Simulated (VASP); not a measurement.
Write the native input for VASP 6.6.1 that does the following.

- Task: relaxation of cell and atoms
- Functional: PBE
- Potentials or basis: VASP PAW PBE potentials, release 64 (Mg, Ni, Te)
- Cutoff: 600 eV
- k mesh: 12 × 12 × 4
- Occupations: gaussian, width 0.1 eV
- Spin: no spin polarisation
- Dipole correction: no
- Further INCAR settings: ALGO = Normal; EDIFF = 1e-06; IBRION = 2; EDIFFG = -0.01; NSW = 100; ISIF = 3

The structure of MgNi3Te4 lies in POSCAR:

```
MgNi3Te4
1.0
    4.1032846744      0.0000000000      0.0000000000
   -2.0516423372      3.5535487670      0.0000000000
    0.0000000000      0.0000000000     11.2252746389
Mg Ni Te
1 3 4
Direct
    0.0000000000      0.0000000000      0.0000000000
    0.0000000000      0.0000000000      0.5000000000
    0.0000000000      0.0000000000      0.2620675382
    0.0000000000      0.0000000000      0.7379324618
    0.3333333333      0.6666666667      0.1555066865
    0.3333333333      0.6666666667      0.6125054278
    0.6666666667      0.3333333333      0.3874945722
    0.6666666667      0.3333333333      0.8444933135
```

One way to write it, as run:

INCAR

```
  ALGO = Normal
  EDIFF = 1E-6
  EDIFFG = -0.01
  ENCUT = 600
  GGA = PE
  IBRION = 2
  ISIF = 3
  ISMEAR = 0
  LASPH = T
  LCHARG = F
  LREAL = F
  LWAVE = F
  NELM = 80
  NSW = 100
  PREC = Accurate
  SIGMA = 0.1
```

KPOINTS

```
k-points
0
Gamma
  12 12 4
```

Potentials or basis: VASP PAW PBE potentials, release 64 (Mg, Ni, Te).

The run is started by

```console
$ cat potpaw_PBE.64/Mg/POTCAR potpaw_PBE.64/Ni/POTCAR potpaw_PBE.64/Te/POTCAR > POTCAR
$ mpirun -np 1 vasp_std > vasp.out
```

It gave:

```json
{
 "Relaxed volume": "20.45 Å³/atom",
 "Relaxed cell": "a = 4.103 Å, b = 4.103 Å, c = 11.225 Å, α = 90.00°, β = 90.00°, γ = 120.00°",
 "Space group after relaxing (to 0.1 Å)": "P-3m1 (No. 164)",
 "Energy gained by relaxing": "0.2 meV/atom",
 "Ionic steps": "14",
 "Pressure after relaxing": "0.0 GPa",
 "Largest force after relaxing": "0.003 eV/Å",
 "Band gap on the k mesh": "zero (bands 28 and 29 overlap by 1.23 eV)"
}
```

Caveat: spin-orbit coupling is left out, which moves the levels of the heavy elements.

It took 47 min on 1 thread of Intel(R) Xeon(R) 6975P-C (Granite Rapids), with other jobs on the host, peak memory 0.68 GiB.
